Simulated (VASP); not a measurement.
# TiH (P1) in VASP: a series of runs

Runs on TiH. Level: PBEsol. Tasks: single point.

Everything below comes from runs of VASP 6.6.1. Logs are shortened: lines on timing, memory, paths and dates and some standing lists are left out, and cuts for length are marked.

## Step 1: The cell of the first run

The typed cell holds 16 atoms: a = 5.950 Å, b = 5.950 Å, c = 5.950 Å, α = 60.00°, β = 60.00°, γ = 60.00°.

## Step 2: Single point, PBEsol (dynamics (nvt nose hoover) at 800 K, volume x 1.02, from the last frame before)

INCAR reads:

```
  PREC = Accurate
  ENCUT = 520
  EDIFF = 1E-7
  ISMEAR = -1
  SIGMA = 0.0689
  LREAL = Auto
  LASPH = T
  NELM = 100
  ALGO = Normal
  ISIF = 2
  LWAVE = F
  LCHARG = F
  GGA = PS
  NBANDS = 66
```

KPOINTS reads:

```
Automatic mesh
0
Gamma
  2 2 2
  0.5 0.5 0.5
```

POSCAR reads:

```
TiH
1.0
   -4.2070733555      4.2070733555      0.0000000000
    0.0000000000      4.2070733555     -4.2070733555
   -4.2070733555      0.0000000000     -4.2070733555
Ti H
8 8
Direct
    0.0078822015      0.5276218911      0.4550144098
    0.0123880654      0.0056116207      0.5136664654
   -0.0070514577      0.4757632755      0.0070852104
   -0.0117875292      0.0210989903     -0.0168746761
    0.5003341568      0.4555595632      0.5285506841
    0.5074330347      0.0061850597      0.5119142972
    0.5090427048      0.5263711404     -0.0201864795
    0.4798698120     -0.0185524457      0.0214230874
    0.2687276652      0.7235474029      0.7266989999
    0.2373390991      0.2482041343      0.7688946036
    0.2414470617      0.7576557931      0.3228425999
    0.2965451026      0.2114866856      0.2639894545
    0.8114159682      0.7423116347      0.7156508208
    0.7523160954      0.2559353995      0.7450433437
    0.7291259840      0.8301425254      0.2262481349
    0.7527800759      0.2468920583      0.2024816132
```

Potentials or basis: VASP PAW PBE potentials, release 64 (Ti_sv, H).

Command:

```console
cat potpaw_PBE.64/Ti_sv/POTCAR potpaw_PBE.64/H/POTCAR > POTCAR
mpirun -np 1 vasp_std > vasp.out
```

OUTCAR:

```text
PREC = Accurate
   ENCUT = 520
   EDIFF = 1E-7
   ISMEAR = -1
   LREAL = Auto
   LASPH = T
   NELM = 100
   ISIF = 2
   GGA = PS

 ion  position               nearest neighbor table
   1  0.008  0.528  0.455-   4 2.87   3 2.88   7 2.91
   2  0.012  0.006  0.514-  11 1.85   4 2.77   8 2.87   5 2.88   3 2.92
   3  0.993  0.476  0.007-   4 2.79   7 2.82   1 2.88   2 2.92   8 2.92
   4  0.988  0.021  0.983-  16 1.87   2 2.77   3 2.79   1 2.87
   5  0.500  0.456  0.529-   6 2.70   2 2.88   8 2.88
   6  0.507  0.006  0.512-   5 2.70   7 2.82   8 2.88
   7  0.509  0.526  0.980-   8 2.75   6 2.82   3 2.82   1 2.91
   8  0.480  0.981  0.021-   7 2.75   2 2.87   5 2.88   6 2.88   3 2.92
   9  0.269  0.724  0.727-
  10  0.237  0.248  0.769-
  11  0.241  0.758  0.323-   2 1.85
  12  0.297  0.211  0.264-
  13  0.811  0.742  0.716-
  14  0.752  0.256  0.745-
  15  0.729  0.830  0.226-
  16  0.753  0.247  0.202-   4 1.87

  LATTYP: Found a face centered cubic cell.
 ALAT       =     8.4141467110

  Lattice vectors:

 A1 = (  -4.2070733555,   4.2070733555,   0.0000000000)
 A2 = (   0.0000000000,   4.2070733555,  -4.2070733555)
 A3 = (  -4.2070733555,   0.0000000000,  -4.2070733555)

Analysis of symmetry for initial positions (statically):
=====================================================================
 Subroutine PRICEL returns:
 Original cell was already a primitive cell.

 Routine SETGRP: Setting up the symmetry group for a
 face centered cubic supercell.

 Subroutine GETGRP returns: Found  1 space group operations
 (whereof  1 operations were pure point group operations)
 out of a pool of 48 trial point group operations.

The static configuration has the point symmetry C_1 .

Analysis of symmetry for dynamics (positions and initial velocities):
=====================================================================
 Subroutine PRICEL returns:
 Original cell was already a primitive cell.

 Routine SETGRP: Setting up the symmetry group for a
 face centered cubic supercell.

 Subroutine GETGRP returns: Found  1 space group operations
 (whereof  1 operations were pure point group operations)
 out of a pool of 48 trial point group operations.

The dynamic configuration has the point symmetry C_1 .

 Subroutine INISYM returns: Found  1 space group operations
 (whereof  1 operations are pure point group operations),
 and found     1 'primitive' translations

----------------------------------------------------------------------------------------

                                     Primitive cell

  volume of cell :     148.9259

  direct lattice vectors                    reciprocal lattice vectors
    -4.207073356  4.207073356  0.000000000    -0.118847464  0.118847464  0.118847464
     0.000000000  4.207073356 -4.207073356     0.118847464  0.118847464 -0.118847464
    -4.207073356  0.000000000 -4.207073356    -0.118847464 -0.118847464 -0.118847464

  length of vectors
     5.949700197  5.949700197  5.949700197     0.205849846  0.205849846  0.205849846

  position of ions in fractional coordinates (direct lattice)
     0.007882202  0.527621891  0.455014410
     0.012388065  0.005611621  0.513666465
     0.992948542  0.475763276  0.007085210
     0.988212471  0.021098990  0.983125324
     0.500334157  0.455559563  0.528550684
     0.507433035  0.006185060  0.511914297
[... 8 lines left out ...]
     0.729125984  0.830142525  0.226248135
     0.752780076  0.246892058  0.202481613

  ion indices of the primitive-cell ions
   primitive index   ion index
                 1           1
                 2           2
                 3           3
                 4           4
                 5           5
                 6           6
[... 8 lines left out ...]
                15          15
                16          16

----------------------------------------------------------------------------------------

 KPOINTS: Automatic mesh

Automatic generation of k-mesh.
 Grid dimensions read from file:
 generate k-points for:    2    2    2

 Generating k-lattice:

  Cartesian coordinates                     Fractional coordinates (reciprocal lattice)
    -0.059423732  0.059423732  0.059423732     0.500000000  0.000000000  0.000000000
     0.059423732  0.059423732 -0.059423732     0.000000000  0.500000000  0.000000000
    -0.059423732 -0.059423732 -0.059423732     0.000000000  0.000000000  0.500000000

  Length of vectors
     0.102924923  0.102924923  0.102924923

  Shift w.r.t. Gamma in fractional coordinates (k-lattice)
     0.500000000  0.500000000  0.500000000

 Subroutine IBZKPT returns following result:
 ===========================================

 Found     16 irreducible k-points:

 Following reciprocal coordinates:
            Coordinates               Weight
  0.250000  0.250000  0.250000      2.000000
  0.250000  0.000000  0.000000      2.000000
  0.000000  0.000000 -0.250000      2.000000
  0.000000  0.250000  0.000000      2.000000
 -0.250000  0.250000  0.250000      2.000000
  0.250000 -0.250000  0.250000      2.000000
[... 8 lines left out ...]
  0.000000  0.250000  0.500000      2.000000
  0.500000  0.250000  0.000000      2.000000
   k-points           NKPTS =     16   k-points in BZ     NKDIM =     16   number of bands    NBANDS=     66
   number of dos      NEDOS =    301   number of ions     NIONS =     16
   total plane-waves  NPLWV = 110592
   dimension x,y,z NGX =    48 NGY =   48 NGZ =   48
   dimension x,y,z NGXF=    96 NGYF=   96 NGZF=   96
   ions per type =               8   8
   NGX,Y,Z   is equivalent  to a cutoff of  13.41, 13.41, 13.41 a.u.
   NGXF,Y,Z  is equivalent  to a cutoff of  26.82, 26.82, 26.82 a.u.
 SYSTEM =  unknown system
   PREC   = accura    normal or accurate (medium, high low for compatibility)
   ISTART =      0    job   : 0-new  1-cont  2-samecut
   ICHARG =      2    charge: 1-file 2-atom 10-const
   ISPIN  =      1    spin polarized calculation?
   LNONCOLLINEAR =      F non collinear calculations
   LSORBIT =      F    spin-orbit coupling
   LASPH  =      T    aspherical Exc in radial PAW
   ENCUT  =  520.0 eV  38.22 Ry    6.18 a.u.  11.06 11.06 11.06*2*pi/ulx,y,z
   NELM   =    100;   NELMIN=  2; NELMDL= -5     # of ELM steps
   EDIFF  = 0.1E-06   stopping-criterion for ELM
   LREAL  =      T    real-space projection
   EDIFFG = 0.1E-05   stopping-criterion for IOM
   NSW    =      0    number of steps for IOM
   IBRION =     -1    ionic relax: 0-MD 1-quasi-New 2-CG
   NFREE  =      0    steps in history (QN), initial steepest desc. (CG)
   ISIF   =      2    stress and relaxation
   ISYM   =      2    0-nonsym 1-usesym 2-fastsym
   POTIM  = 0.5000    time-step for ionic-motion
   TEBEG  =    0.0;   TEEND  =   0.0 temperature during run
   PSTRESS=    0.0 pullay stress
   NELECT =     104.0000    total number of electrons
   NUPDOWN=      -1.0000    fix difference up-down
   EMIN   =  10.00;   EMAX   =-10.00  energy-range for DOS
   EFERMI =   0.00;   METHOD = LEGACY
   ISMEAR =    -1;   SIGMA  =   0.07  broadening in eV -4-tet -1-fermi 0-gaus
   EFERMI_NEDOS =   21; number of points for ismear=-14 and -15
   IALGO  =     38    algorithm
   IMIX   =      4    mixing-type and parameters
     AMIX     =   0.40;   BMIX     =  1.00
     AMIX_MAG =   1.60;   BMIX_MAG =  1.00
  volume/ion in A,a.u.               =       9.31        62.81
  Fermi-wavevector in a.u.,A,eV,Ry     =   1.452432  2.744699 28.702296  2.109559
  Thomas-Fermi vector in A             =   2.569815
   LORBIT       =      0    0 simple, 1 ext, 2 COOP (PROOUT), +10 PAW based schemes
   GGA     = PS    functional components
   LHFCALC =     F    Hartree Fock is set to
   AEXX    =    0.0000 exact exchange contribution
   IVDW    =     0    specifies the selected vdW correction
   LEPSILON=     F    determine dielectric tensor
   LRPA    =     F    only Hartree local field effects (RPA)
 non-spin polarized calculation
  energy-cutoff  :      520.00
  volume of cell :      148.93
 maximum number of plane-waves:      4020
 NGX is ok and might be reduce to    48
   NGX = 23   NGY = 23   NGZ = 23

 number of electron     104.0000003 magnetization

 Free energy of the ion-electron system (eV)
  ---------------------------------------------------
  ext. energy  EPLUGINS =         0.00000000
  ---------------------------------------------------
  free energy    TOTEN  =       -98.37364203 eV

  energy without entropy =      -98.17105021  energy(sigma->0) =      -98.27234612

 E-fermi :   8.3825     XC(G=0): -11.9427

 val. band max:        8.3596437606   @ k =   0.5000   0.0000  -0.2500
 cond. band min:       8.3871621455   @ k =   0.2500   0.5000   0.0000
 fundamental gap:      0.0275183850
 Fermi energy:         8.3825273686

 k-point     1 :       0.2500    0.2500    0.2500
  band No.  band energies     occupation
      1     -48.1124      2.00000
      2     -48.0502      2.00000
      3     -48.0301      2.00000
      4     -48.0044      2.00000
      5     -47.9773      2.00000
      6     -47.9611      2.00000
[... 56 lines left out ...]
     63      10.3542      0.00000
     64      10.8934      0.00000

 k-point     2 :       0.2500    0.0000    0.0000
  band No.  band energies     occupation
      1     -48.1115      2.00000
      2     -48.0553      2.00000
      3     -48.0235      2.00000
      4     -48.0076      2.00000
      5     -47.9762      2.00000
      6     -47.9581      2.00000
[... 56 lines left out ...]
     63      10.4293      0.00000
     64      10.8871      0.00000

 k-point     3 :       0.0000    0.0000   -0.2500
  band No.  band energies     occupation
      1     -48.1119      2.00000
      2     -48.0547      2.00000
      3     -48.0218      2.00000
      4     -48.0082      2.00000
      5     -47.9776      2.00000
      6     -47.9587      2.00000
[... 860 lines left out ...]
     63      10.0534      0.00000
     64      10.1050      0.00000

 k-point    16 :       0.5000    0.2500    0.0000
  band No.  band energies     occupation
      1     -48.0874      2.00000
      2     -48.0676      2.00000
      3     -48.0244      2.00000
      4     -48.0095      2.00000
      5     -47.9790      2.00000
      6     -47.9570      2.00000
[... 56 lines left out ...]
     63      10.1515      0.00000
     64      10.2025      0.00000
 [bands above 64 left out]

------------------------ aborting loop because EDIFF is reached ----------------------------------------

  FORCE on cell =-STRESS in cart. coord.  units (eV):
  Direction    XX          YY          ZZ          XY          YZ          ZX
  --------------------------------------------------------------------------------------
  -------------------------------------------------------------------------------------
  Total       -3.7853747     -4.6773514     -0.4731500      0.3761344     -0.6018571      0.8197636
  in kB      -40.7238858    -50.3199657     -5.0902509      4.0465362     -6.4749094      8.8191957
  external PRESSURE =     -32.0447008 kB  Pullay stress =       0.0000000 kB

 VOLUME and BASIS-vectors are now :
 -----------------------------------------------------------------------------
  energy-cutoff  :      520.00
  volume of cell :      148.93
      direct lattice vectors                 reciprocal lattice vectors
    -4.207073356  4.207073356  0.000000000    -0.118847464  0.118847464  0.118847464
     0.000000000  4.207073356 -4.207073356     0.118847464  0.118847464 -0.118847464
    -4.207073356  0.000000000 -4.207073356    -0.118847464 -0.118847464 -0.118847464

 POSITION                                       TOTAL-FORCE (eV/Angst)
 -----------------------------------------------------------------------------------
     -1.94744      2.25290     -4.13402        -0.261148     -0.284384     -0.079441
     -2.21315      0.07573     -2.18464         0.230911     -0.214143      0.037206
     -4.20722      6.17898     -2.03138         0.045041      0.754038     -0.640760
     -8.29356      4.24625     -4.22485        -0.344929      0.070813      0.509109
     -4.32859      4.02152     -4.14022         0.292733      1.099025     -0.376255
     -4.28847      2.16083     -2.17968         0.165953     -0.076993      0.581686
[... 8 lines left out ...]
     -4.01933      6.55996     -4.44431        -0.509763     -0.254395      0.217962
     -4.01886      4.20569     -1.89055        -0.091256     -0.026588     -0.645036
 -----------------------------------------------------------------------------------
    total drift:                                0.003516     -0.005080     -0.003951

  FREE ENERGIE OF THE ION-ELECTRON SYSTEM (eV)
  ---------------------------------------------------
  free  energy   TOTEN  =       -98.3736420313 eV

  energy  without entropy=      -98.1710502114  energy(sigma->0) =      -98.27234612
```

It took 7.1 min on 1 thread of Intel Xeon Platinum 8488C (Sapphire Rapids), shared host; peak memory 0.36 GiB.

What came out:

* Free energy: -98.3736 eV
* Pressure: -3.2 GPa
* Largest force: 1.198 eV/Å
* Band gap on the k mesh: zero (band 52 reaches 8.78 eV, above the bottom of band 53 at 8.17 eV)

Forces in eV/Å, atoms in the order of the input:
```
Ti  -0.261 -0.284 -0.079
Ti   0.231 -0.214  0.037
Ti   0.045  0.754 -0.641
Ti  -0.345  0.071  0.509
Ti   0.293  1.099 -0.376
Ti   0.166 -0.077  0.582
Ti   0.313 -0.973  0.491
Ti  -0.444  0.486 -0.170
H   -0.181 -0.012 -0.489
H   -0.029  0.092  0.295
H   -0.005 -0.021  0.759
H    0.554 -0.141 -0.245
H    0.311 -0.504 -0.218
H   -0.047  0.006 -0.028
H   -0.510 -0.254  0.218
H   -0.091 -0.027 -0.645
```

Stress tensor (GPa, compression positive):
```
-4.07  0.40  0.88
 0.40 -5.03 -0.65
 0.88 -0.65 -0.51
```

Caveat: the k points lie up to 0.65 Å⁻¹ apart; the PAW data sets were made with another functional, which shifts forces and pressure a little.

## Step 3: Single point, PBEsol (dynamics (nvt nose hoover) at 800 K, volume x 1.02, from the last frame before)

INCAR reads:

```
SYSTEM = TiH
PREC     = Accurate       ! precision mode
ENCUT    = 520            ! plane-wave cutoff, eV
EDIFF    = 1E-6           ! SCF threshold, eV
ISMEAR   = -1             ! smearing method
SIGMA    = 0.0689         ! smearing width, eV
LREAL    = Auto         
LASPH    = .True.         ! aspherical terms in the spheres
NELM     = 100            ! most SCF steps
ALGO     = Normal         ! electronic algorithm
ISIF     = 2              ! what is computed and relaxed
LWAVE    = .False.        ! write WAVECAR
LCHARG   = .False.        ! write CHGCAR
GGA      = PS             ! functional
NBANDS   = 66             ! bands
```

KPOINTS is that of step 2.

POSCAR reads:

```
TiH
1.0
   -4.2070733555      4.2070733555      0.0000000000
    0.0000000000      4.2070733555     -4.2070733555
   -4.2070733555      0.0000000000     -4.2070733555
Ti H
8 8
Direct
    0.0125038229      0.5038677296      0.4830539732
    0.0116468138      0.0089342393      0.5114771762
   -0.0089624061      0.5248041366     -0.0180050343
   -0.0118309085      0.0049334771     -0.0065911615
    0.5122137928      0.4977985462      0.4991058683
    0.5167784862     -0.0117031475      0.5040884294
    0.4867721161      0.4828118809      0.0022500202
    0.4797938684     -0.0108526750      0.0249931463
    0.2976178198      0.7195203754      0.7253244101
    0.2409417223      0.2531195465      0.7317294565
    0.1798450933      0.8100442308      0.2772522372
    0.3009750230      0.2294107848      0.2613477130
    0.7670790897      0.7248922808      0.7074630624
    0.7534073528      0.2491537255      0.7505602430
    0.7881822397      0.7199533367      0.2700089597
    0.7234388951      0.2656857643      0.2586314542
```

Potentials or basis: VASP PAW PBE potentials, release 64 (Ti_sv, H).

Command:

```console
cat potpaw_PBE.64/Ti_sv/POTCAR potpaw_PBE.64/H/POTCAR > POTCAR
mpirun -np 1 vasp_std > vasp.out
```

Wall time 7.3 min (1 thread of Intel Xeon Platinum 8488C (Sapphire Rapids), shared host); peak memory 0.35 GiB.

It converged, with:

```yaml
Free_energy: -98.6056 eV
Pressure: -3.7 GPa
Largest_force: 1.257 eV/Å
Band_gap_on_the_k_mesh: zero (band 52 reaches 8.77 eV, above the bottom of band 53 at 8.18 eV)
```

Forces in eV/Å, atoms in the order of the input:
```
Ti  -0.950  0.062  0.107
Ti   0.607 -0.385  0.118
Ti   0.061 -0.604  0.349
Ti  -0.637  0.427 -0.435
Ti   0.258 -0.474  0.537
Ti   0.053  0.012 -0.403
Ti  -0.400  1.192  0.003
Ti   0.489  0.258  0.353
H    0.241 -0.116 -0.649
H   -0.324  0.074 -0.141
H   -0.099  0.117  0.830
H    0.257 -0.650 -0.156
H   -0.479  0.009 -0.658
H    0.120  0.059 -0.061
H    0.918 -0.080 -0.162
H   -0.116  0.098  0.368
```

Stress tensor (GPa, compression positive):
```
-2.81  0.18  0.35
 0.18 -6.93  0.20
 0.35  0.20 -1.40
```

Levels at points of the mesh, in eV from the Fermi level:
```tsv
k point	band 49	band 50	band 51	band 52	band 53	band 54	band 55	band 56	band 57	band 58
(0.25, 0.25, 0.25)	0.12	0.16	0.29	0.34	0.40	0.46	0.52	0.57	0.77	0.81
```

Caveat: the k points lie up to 0.65 Å⁻¹ apart; the PAW data sets were made with another functional, which shifts forces and pressure a little.

## Step 4: Single point, PBEsol (dynamics (nvt nose hoover) at 800 K, volume x 1.02, from the last frame before)

INCAR reads:

```
SYSTEM = TiH
PREC = Accurate ; ENCUT = 520
EDIFF = 1E-6 ; ISMEAR = -1
SIGMA = 0.0689 ; LREAL = Auto
LASPH = .True. ; NELM = 100
ALGO = Normal ; ISIF = 2
LWAVE = .False. ; LCHARG = .False.
GGA = PS ; NBANDS = 66
```

KPOINTS is that of step 3.

POSCAR reads:

```
TiH
1.0
   -4.2070733555      4.2070733555      0.0000000000
    0.0000000000      4.2070733555     -4.2070733555
   -4.2070733555      0.0000000000     -4.2070733555
Ti H
8 8
Direct
    0.0206919378      0.4695248533      0.5446350245
   -0.0129131335      0.0151897756      0.4816206728
   -0.0072221227      0.5324703923     -0.0246532426
   -0.0030428516     -0.0063598844      0.0237841111
    0.5130504789      0.5287906371      0.4727388453
    0.5025202371     -0.0125908192      0.5113933888
    0.4968016536      0.4545397331      0.0132448368
    0.4921680287      0.0177743514     -0.0238358097
    0.2686560001      0.7350170151      0.7727151930
    0.2411688398      0.1956160329      0.7871350747
    0.2265262379      0.7686418150      0.2775234471
    0.2042040695      0.2880725858      0.2121673250
    0.7886813991      0.7447042719      0.7370357581
    0.7403760849      0.2501012963      0.7453500890
    0.7205191695      0.7950467504      0.2493949859
    0.7123205960      0.2541816863      0.2695976286
```

Command:

```console
cat potpaw_PBE.64/Ti_sv/POTCAR potpaw_PBE.64/H/POTCAR > POTCAR
mpirun -np 1 vasp_std > vasp.out
```

Wall time 8.7 min (1 thread of Intel Xeon Platinum 8488C (Sapphire Rapids), shared host); peak memory 0.36 GiB.

Results (log left out):

- Free energy: -98.4754 eV
- Pressure: -3.2 GPa
- Largest force: 1.479 eV/Å
- Band gap on the k mesh: zero (band 52 reaches 8.76 eV, above the bottom of band 53 at 8.21 eV)

Forces on the atoms (eV/Å):
```
Ti   1.385  0.124  0.504
Ti  -0.575  0.524 -0.654
Ti  -0.726 -0.205 -0.216
Ti   0.313 -0.679  0.517
Ti  -0.122 -0.371 -0.110
Ti  -0.168 -0.294 -0.185
Ti  -0.023  0.809 -0.780
Ti  -0.752 -0.308 -0.442
H    0.210 -0.024  0.032
H    0.447  0.295  0.040
H    0.066  0.064  0.471
H   -0.638 -0.062  0.098
H    0.737 -0.052 -0.237
H   -0.021  0.153  0.046
H    0.117 -0.163  0.632
H   -0.251  0.188  0.284
```

Stress tensor (GPa, compression positive):
```
-2.80 -0.20  0.95
-0.20 -3.99 -1.04
 0.95 -1.04 -2.92
```

Levels at points of the mesh, in eV from the Fermi level:
```csv
k point,band 50,band 51,band 52,band 53,band 54,band 55,band 56,band 57
"(0.25, 0.25, 0.25)",0.01,0.24,0.38,0.49,0.57,0.61,0.66,0.79
```

Caveat: the k points lie up to 0.65 Å⁻¹ apart; the PAW data sets were made with another functional, which shifts forces and pressure a little.
